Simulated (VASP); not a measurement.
# TiC (m.b) (Fm-3m) in VASP: density of states with PBE

Aim: the density of states of TiC (m.b) with PBE.

All numbers are computed with VASP 6.6.1; they aren't measurements. Logs are shortened: lines on timing, memory, paths and dates and some standing lists are left out, and cuts for length are marked.

## 1. The cell of the first run

The structure is cubic, space group Fm-3m (No. 225). Conventional cell: a = 4.333 Å, b = 4.333 Å, c = 4.333 Å, α = 90.00°, β = 90.00°, γ = 90.00°. Ti (site symmetry m-3m) has 6 C at 2.17 Å within 2.9 Å. Within 2.9 Å of C (site symmetry m-3m) lie 6 Ti at 2.17 Å.

## 2. Density of states, PBE

POSCAR

```
TiC
1.0
    0.0000000000      2.1662958875      2.1662958875
    2.1662958875      0.0000000000      2.1662958875
    2.1662958875      2.1662958875      0.0000000000
Ti C
1 1
Direct
    0.0000000000      0.0000000000      0.0000000000
    0.5000000000      0.5000000000      0.5000000000
```

INCAR.step1

```
ALGO = Normal ; EDIFF = 1E-6
ENCUT = 520 ; GGA = PE
GGA_COMPAT = False ; ISIF = 2
ISMEAR = 0 ; LASPH = True
LCHARG = True ; LMAXMIX = 4
LORBIT = 11 ; LREAL = False
LWAVE = False ; NBANDS = 15
NEDOS = 2001 ; NELM = 120
PREC = Accurate ; SIGMA = 0.1
```

KPOINTS.step1

```
k-points
0
Gamma
  16 16 16
```

INCAR.step2

```
ALGO = Normal ; EDIFF = 1E-6
ENCUT = 520 ; GGA = PE
GGA_COMPAT = False ; ICHARG = 11
ISIF = 2 ; ISMEAR = -5
LASPH = True ; LCHARG = False
LMAXMIX = 4 ; LORBIT = 11
LREAL = False ; LWAVE = False
NEDOS = 1001 ; NELM = 120
PREC = Accurate ; SIGMA = 0.1
```

KPOINTS.step2

```
k-points
0
Gamma
  24 24 24
```

Potentials or basis: VASP PAW PBE potentials, release 64 (Ti_sv, C).

Command:

```
> cat potpaw_PBE.64/Ti_sv/POTCAR potpaw_PBE.64/C/POTCAR > POTCAR
> cp INCAR.step1 INCAR
> cp KPOINTS.step1 KPOINTS
> mpirun -np 1 vasp_std > vasp.out
> cp INCAR.step2 INCAR
> cp KPOINTS.step2 KPOINTS
> mpirun -np 1 vasp_std > vasp.out
```

OUTCAR:

```text
EDIFF = 1E-6
   ENCUT = 520
   GGA = PE
   ICHARG = 11
   ISIF = 2
   ISMEAR = -5
   LASPH = True
   LORBIT = 11
   LREAL = False
   NELM = 120
   PREC = Accurate

 ion  position               nearest neighbor table
   1  0.000  0.000  0.000-   2 2.17   2 2.17   2 2.17   2 2.17   2 2.17   2 2.17
   2  0.500  0.500  0.500-   1 2.17   1 2.17   1 2.17   1 2.17   1 2.17   1 2.17

  LATTYP: Found a face centered cubic cell.
 ALAT       =     4.3325917750

  Lattice vectors:

 A1 = (   0.0000000000,   2.1662958875,   2.1662958875)
 A2 = (   2.1662958875,   0.0000000000,   2.1662958875)
 A3 = (   2.1662958875,   2.1662958875,   0.0000000000)

Analysis of symmetry for initial positions (statically):
=====================================================================
 Subroutine PRICEL returns:
 Original cell was already a primitive cell.

 Routine SETGRP: Setting up the symmetry group for a
 face centered cubic supercell.

 Subroutine GETGRP returns: Found 48 space group operations
 (whereof 48 operations were pure point group operations)
 out of a pool of 48 trial point group operations.

The static configuration has the point symmetry O_h .

Analysis of symmetry for dynamics (positions and initial velocities):
=====================================================================
 Subroutine PRICEL returns:
 Original cell was already a primitive cell.

 Routine SETGRP: Setting up the symmetry group for a
 face centered cubic supercell.

 Subroutine GETGRP returns: Found 48 space group operations
 (whereof 48 operations were pure point group operations)
 out of a pool of 48 trial point group operations.

The dynamic configuration has the point symmetry O_h .

 Subroutine INISYM returns: Found 48 space group operations
 (whereof 48 operations are pure point group operations),
 and found     1 'primitive' translations

----------------------------------------------------------------------------------------

                                     Primitive cell

  volume of cell :      20.3322

  direct lattice vectors                    reciprocal lattice vectors
     0.000000000  2.166295888  2.166295888    -0.230808729  0.230808729  0.230808729
     2.166295888  0.000000000  2.166295888     0.230808729 -0.230808729  0.230808729
     2.166295888  2.166295888  0.000000000     0.230808729  0.230808729 -0.230808729

  length of vectors
     3.063605024  3.063605024  3.063605024     0.399772445  0.399772445  0.399772445

  position of ions in fractional coordinates (direct lattice)
     0.000000000  0.000000000  0.000000000
     0.500000000  0.500000000  0.500000000

  ion indices of the primitive-cell ions
   primitive index   ion index
                 1           1
                 2           2

----------------------------------------------------------------------------------------

 KPOINTS: k-points

Automatic generation of k-mesh.
 Grid dimensions read from file:
 generate k-points for:   24   24   24

 Generating k-lattice:

  Cartesian coordinates                     Fractional coordinates (reciprocal lattice)
    -0.009617030  0.009617030  0.009617030     0.041666667  0.000000000  0.000000000
     0.009617030 -0.009617030  0.009617030     0.000000000  0.041666667  0.000000000
     0.009617030  0.009617030 -0.009617030     0.000000000  0.000000000  0.041666667

  Length of vectors
     0.016657185  0.016657185  0.016657185

  Shift w.r.t. Gamma in fractional coordinates (k-lattice)
     0.000000000  0.000000000  0.000000000

 TETIRR: Found   1864 inequivalent tetrahedra from    82944

 Subroutine IBZKPT returns following result:
 ===========================================

 Found    413 irreducible k-points:

 Following reciprocal coordinates:
            Coordinates               Weight
  0.000000  0.000000  0.000000      1.000000
  0.041667  0.000000  0.000000      8.000000
  0.083333  0.000000  0.000000      8.000000
  0.125000  0.000000  0.000000      8.000000
  0.166667  0.000000  0.000000      8.000000
  0.208333  0.000000  0.000000      8.000000
[... 16 lines left out ...]
  0.416667  0.041667  0.000000     24.000000
  0.458333  0.041667  0.000000     24.000000
 [... further k-points ...]
   k-points           NKPTS =    413   k-points in BZ     NKDIM =    413   number of bands    NBANDS=     12
   number of dos      NEDOS =   1001   number of ions     NIONS =      2
   total plane-waves  NPLWV =  13824
   dimension x,y,z NGX =    24 NGY =   24 NGZ =   24
   dimension x,y,z NGXF=    48 NGYF=   48 NGZF=   48
   ions per type =               1   1
   NGX,Y,Z   is equivalent  to a cutoff of  13.02, 13.02, 13.02 a.u.
   NGXF,Y,Z  is equivalent  to a cutoff of  26.05, 26.05, 26.05 a.u.
 SYSTEM =  unknown system
   PREC   = accura    normal or accurate (medium, high low for compatibility)
   ISTART =      0    job   : 0-new  1-cont  2-samecut
   ICHARG =     11    charge: 1-file 2-atom 10-const
   ISPIN  =      1    spin polarized calculation?
   LNONCOLLINEAR =      F non collinear calculations
   LSORBIT =      F    spin-orbit coupling
   LASPH  =      T    aspherical Exc in radial PAW
   ENCUT  =  520.0 eV  38.22 Ry    6.18 a.u.   5.70  5.70  5.70*2*pi/ulx,y,z
   NELM   =    120;   NELMIN=  2; NELMDL=  0     # of ELM steps
   EDIFF  = 0.1E-05   stopping-criterion for ELM
   LREAL  =      F    real-space projection
   EDIFFG = 0.1E-04   stopping-criterion for IOM
   NSW    =      0    number of steps for IOM
   IBRION =     -1    ionic relax: 0-MD 1-quasi-New 2-CG
   NFREE  =      0    steps in history (QN), initial steepest desc. (CG)
   ISIF   =      2    stress and relaxation
   ISYM   =      2    0-nonsym 1-usesym 2-fastsym
   POTIM  = 0.5000    time-step for ionic-motion
   TEBEG  =    0.0;   TEEND  =   0.0 temperature during run
   PSTRESS=    0.0 pullay stress
   NELECT =      16.0000    total number of electrons
   NUPDOWN=      -1.0000    fix difference up-down
   EMIN   =  10.00;   EMAX   =-10.00  energy-range for DOS
   EFERMI =   0.00;   METHOD = LEGACY
   ISMEAR =    -5;   SIGMA  =   0.10  broadening in eV -4-tet -1-fermi 0-gaus
   EFERMI_NEDOS =   21; number of points for ismear=-14 and -15
   IALGO  =     38    algorithm
   IMIX   =      4    mixing-type and parameters
     AMIX     =   0.40;   BMIX     =  1.00
     AMIX_MAG =   1.60;   BMIX_MAG =  1.00
  volume/ion in A,a.u.               =      10.17        68.60
  Fermi-wavevector in a.u.,A,eV,Ry     =   1.511427  2.856182 31.081289  2.284410
  Thomas-Fermi vector in A             =   2.621485
   LORBIT       =     11    0 simple, 1 ext, 2 COOP (PROOUT), +10 PAW based schemes
   GGA     = PE    functional components
   LHFCALC =     F    Hartree Fock is set to
   AEXX    =    0.0000 exact exchange contribution
   IVDW    =     0    specifies the selected vdW correction
   LEPSILON=     F    determine dielectric tensor
   LRPA    =     F    only Hartree local field effects (RPA)
 non-spin polarized calculation
 Fermi weights with tetrahedron method with Bloechl corrections
  energy-cutoff  :      520.00
  volume of cell :       20.33
 maximum number of plane-waves:       568

 number of electron      16.0000000 magnetization

 Free energy of the ion-electron system (eV)
  ---------------------------------------------------
  ext. energy  EPLUGINS =         0.00000000
  ---------------------------------------------------
  free energy    TOTEN  =       -18.70940652 eV

  energy without entropy =      -18.70940652  energy(sigma->0) =      -18.70940652

 E-fermi :   9.4195     XC(G=0): -12.6938

 val. band max:        9.4417626269   @ k =   0.0833   0.0417   0.0000
 cond. band min:       9.4087769851   @ k =   0.1667   0.1667   0.0000
 fundamental gap:     -0.0329856418
 Fermi energy:         9.4194601984

 k-point     1 :       0.0000    0.0000    0.0000
  band No.  band energies     occupation
      1     -47.1888      2.00000
      2     -23.2133      2.00000
      3     -23.2132      2.00000
      4     -23.2132      2.00000
      5      -2.9902      2.00000
      6      10.0960      0.00000
      7      10.0960      0.00000
      8      10.0960      0.00000
      9      11.0791      0.00000
     10      11.0791      0.00000
     11      11.0792      0.00000
     12      11.1137      0.00000

 k-point     2 :       0.0417    0.0000    0.0000
  band No.  band energies     occupation
      1     -47.1875      2.00000
      2     -23.2220      2.00000
      3     -23.2141      2.00000
      4     -23.2141      2.00000
      5      -2.9508      2.00000
      6       9.8761     -0.02479
      7      10.0346      0.00000
      8      10.0346      0.00000
      9      10.5554      0.00000
     10      10.5554      0.00000
     11      11.2063      0.00000
     12      11.7562      0.00000

 k-point     3 :       0.0833    0.0000    0.0000
  band No.  band energies     occupation
      1     -47.1839      2.00000
      2     -23.2476      2.00000
      3     -23.2165      2.00000
      4     -23.2165      2.00000
      5      -2.8338      2.00000
      6       9.3864      1.34632
      7       9.6529      0.13205
      8       9.6529     -0.03064
      9      10.4116      0.00000
     10      10.4116      0.00000
     11      11.4323      0.00000
     12      12.4518      0.00000

 k-point     4 :       0.1250    0.0000    0.0000
  band No.  band energies     occupation
      1     -47.1782      2.00000
      2     -23.2881      2.00000
      3     -23.2203      2.00000
      4     -23.2203      2.00000
      5      -2.6423      2.00000
      6       8.7752      2.00000
      7       9.1193      2.04730
      8       9.1193      2.12190
      9      10.5106      0.00000
     10      10.5106      0.00000
     11      11.6461      0.00000
     12      13.1619      0.00000

 k-point     5 :       0.1667    0.0000    0.0000
  band No.  band energies     occupation
      1     -47.1707      2.00000
      2     -23.3404      2.00000
      3     -23.2253      2.00000
      4     -23.2253      2.00000
      5      -2.3816      2.00000
      6       8.0990      2.00000
      7       8.6025      2.00000
      8       8.6025      2.00000
      9      10.6868      0.00000
     10      10.6868      0.00000
     11      11.8394      0.00000
     12      13.8718      0.00000
[... 228 lines left out ...]
      1     -47.1366      2.00000
      2     -23.5675      2.00000
      3     -23.2550      2.00000
      4     -23.2466      2.00000
      5      -0.9584      2.00000
      6       5.4960      2.00000
      7       7.0573      2.00000
      8       7.2440      2.00000
      9      11.4330      0.00000
     10      11.7648      0.00000
     11      12.6696      0.00000
     12      15.8783      0.00000

 k-point    22 :       0.3750    0.0417    0.0000
  band No.  band energies     occupation
      1     -47.1286      2.00000
      2     -23.6200      2.00000
      3     -23.2593      2.00000
      4     -23.2530      2.00000
      5      -0.5157      2.00000
      6       4.8643      2.00000
      7       6.8185      2.00000
      8       6.9718      2.00000
      9      11.7056      0.00000
     10      11.9952      0.00000
     11      12.9150      0.00000
     12      16.4076      0.00000

 k-point    23 :       0.4167    0.0417    0.0000
  band No.  band energies     occupation
      1     -47.1222      2.00000
      2     -23.6618      2.00000
      3     -23.2622      2.00000
      4     -23.2587      2.00000
      5      -0.0917      2.00000
      6       4.3021      2.00000
      7       6.6467      2.00000
      8       6.7629      2.00000
      9      11.9512      0.00000
     10      12.1783      0.00000
     11      13.1575      0.00000
     12      16.8595      0.00000

 k-point    24 :       0.4583    0.0417    0.0000
  band No.  band energies     occupation
      1     -47.1179      2.00000
      2     -23.6903      2.00000
      3     -23.2635      2.00000
      4     -23.2632      2.00000
      5       0.2603      2.00000
      6       3.8616      2.00000
      7       6.5424      2.00000
      8       6.6192      2.00000
      9      12.1460      0.00000
     10      12.2924      0.00000
     11      13.3592      0.00000
     12      17.2298      0.00000

 [... further k-points ...]
[... 5 lines left out ...]
  --------------------------------------------------------------------------------------
  -------------------------------------------------------------------------------------
  Total        0.0330225      0.0330225      0.0330225      0.0000000      0.0000000      0.0000000
  in kB        2.6021827      2.6021827      2.6021827      0.0000000      0.0000000      0.0000000
  external PRESSURE =       2.6021827 kB  Pullay stress =       0.0000000 kB

 VOLUME and BASIS-vectors are now :
 -----------------------------------------------------------------------------
  energy-cutoff  :      520.00
  volume of cell :       20.33
      direct lattice vectors                 reciprocal lattice vectors
     0.000000000  2.166295888  2.166295888    -0.230808729  0.230808729  0.230808729
     2.166295888  0.000000000  2.166295888     0.230808729 -0.230808729  0.230808729
     2.166295888  2.166295888  0.000000000     0.230808729  0.230808729 -0.230808729

 POSITION                                       TOTAL-FORCE (eV/Angst)
 -----------------------------------------------------------------------------------
      0.00000      0.00000      0.00000         0.000000      0.000000      0.000000
      2.16630      2.16630      2.16630         0.000000      0.000000      0.000000
 -----------------------------------------------------------------------------------
    total drift:                                0.000000     -0.000000     -0.000000

  FREE ENERGIE OF THE ION-ELECTRON SYSTEM (eV)
  ---------------------------------------------------
  free  energy   TOTEN  =       -18.7094065187 eV

  energy  without entropy=      -18.7094065187  energy(sigma->0) =      -18.70940652

 total charge

# of ion       s       p       d       tot
------------------------------------------
    1        2.198   6.246   1.951  10.395
    2        0.896   1.504   0.000   2.400
--------------------------------------------------
tot          3.095   7.750   1.951  12.795
```

Run time: 62 s. Hardware: 1 thread of Intel Xeon Platinum 8488C (Sapphire Rapids), shared host; peak memory 0.23 GiB.

What came out:

| Quantity | Value |
| --- | --- |
| Valence electrons inside the program's atomic spheres | Ti 10.39; C 2.40 |

Caveat: tetrahedron occupations give inexact forces and stress in metals.
